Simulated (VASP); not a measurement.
Set up this calculation in VASP 6.6.1, as the native input.

| Item | Value |
| --- | --- |
| Task | single point |
| Functional | PBE |
| Potentials or basis | VASP PAW PBE potentials, release 64 (K_sv, V_sv, Mn_pv) |
| Cutoff | 520 eV |
| k mesh | 8 × 8 × 5 |
| Occupations | fermi-dirac, width 0.0133 eV |
| Spin | no spin polarisation |
| Dipole correction | no |
| k mesh for the DOS | 12 × 12 × 8 |
| Occupations for the DOS | tetrahedron |
| Further INCAR settings | ALGO = Normal; EDIFF = 1e-07 |

KMnV:

```xyz
6
Lattice="4.3043 0.0000 0.0000 0.0000 4.3043 0.0000 0.0000 0.0000 7.5513" Properties=species:S:1:pos:R:3 pbc="T T T"
K     0.0000    2.1521    4.9537
K     2.1521    0.0000    2.5977
V     0.0000    2.1521    1.4801
V     2.1521    0.0000    6.0713
Mn    0.0000    0.0000    0.0000
Mn    2.1521    2.1521    0.0000
```

One way to write it, as run:

POSCAR

```
KMnV
1.0
    4.3042810000      0.0000000000      0.0000000000
    0.0000000000      4.3042810000      0.0000000000
    0.0000000000      0.0000000000      7.5513210000
K V Mn
2 2 2
Direct
    0.0000000000      0.5000000000      0.6560000000
    0.5000000000      0.0000000000      0.3440000000
    0.0000000000      0.5000000000      0.1960000000
    0.5000000000      0.0000000000      0.8040000000
    0.0000000000      0.0000000000      0.0000000000
    0.5000000000      0.5000000000      0.0000000000
```

INCAR.step1

```
SYSTEM = KMnV
PREC     = Accurate       ! precision mode
ENCUT    = 520            ! plane-wave cutoff, eV
EDIFF    = 1E-7           ! SCF threshold, eV
ISMEAR   = -1             ! smearing method
SIGMA    = 0.0133         ! smearing width, eV
LREAL    = .False.        ! projectors in reciprocal space
LASPH    = .True.         ! aspherical terms in the spheres
NELM     = 100            ! most SCF steps
ALGO     = Normal         ! electronic algorithm
ISIF     = 2              ! what is computed and relaxed
LWAVE    = .False.        ! write WAVECAR
LCHARG   = .True.         ! write CHGCAR
LMAXMIX  = 4              ! l up to which the mixer works
GGA      = PE             ! functional
NBANDS   = 44             ! bands
```

KPOINTS.step1

```
Automatic mesh
0
Gamma
  8 8 5
  0 0 0
```

INCAR.step2

```
SYSTEM = KMnV
PREC     = Accurate       ! precision mode
ENCUT    = 520            ! plane-wave cutoff, eV
EDIFF    = 1E-7           ! SCF threshold, eV
ISMEAR   = -5             ! smearing method
SIGMA    = 0.0133         ! smearing width, eV
LREAL    = .False.        ! projectors in reciprocal space
LASPH    = .True.         ! aspherical terms in the spheres
NELM     = 100            ! most SCF steps
ALGO     = Normal         ! electronic algorithm
ISIF     = 2              ! what is computed and relaxed
LWAVE    = .False.        ! write WAVECAR
LCHARG   = .False.        ! write CHGCAR
LMAXMIX  = 4              ! l up to which the mixer works
GGA      = PE             ! functional
LORBIT   = 11             ! projections on sites
NEDOS    = 1001           ! points of the DOS
ICHARG   = 11             ! starting density
```

KPOINTS.step2

```
Automatic mesh
0
Gamma
  12 12 8
  0 0 0
```

Potentials or basis: VASP PAW PBE potentials, release 64 (K_sv, V_sv, Mn_pv).

Run with:

```sh
$ cat potpaw_PBE.64/K_sv/POTCAR potpaw_PBE.64/V_sv/POTCAR potpaw_PBE.64/Mn_pv/POTCAR > POTCAR
$ cp INCAR.step1 INCAR
$ cp KPOINTS.step1 KPOINTS
$ mpirun -np 1 vasp_std > vasp.out
$ cp INCAR.step2 INCAR
$ cp KPOINTS.step2 KPOINTS
$ mpirun -np 1 vasp_std > vasp.out
```

Results of the run:

```yaml
Valence_electrons_inside_the_program's_atomic_spheres: K 7.62; V 11.42; Mn 11.55
```

Caveat: the run has no spin polarisation.

Run time: 6.5 min on 1 thread of Intel(R) Xeon(R) 6975P-C (Granite Rapids), on a shared host, peak memory 0.75 GiB.
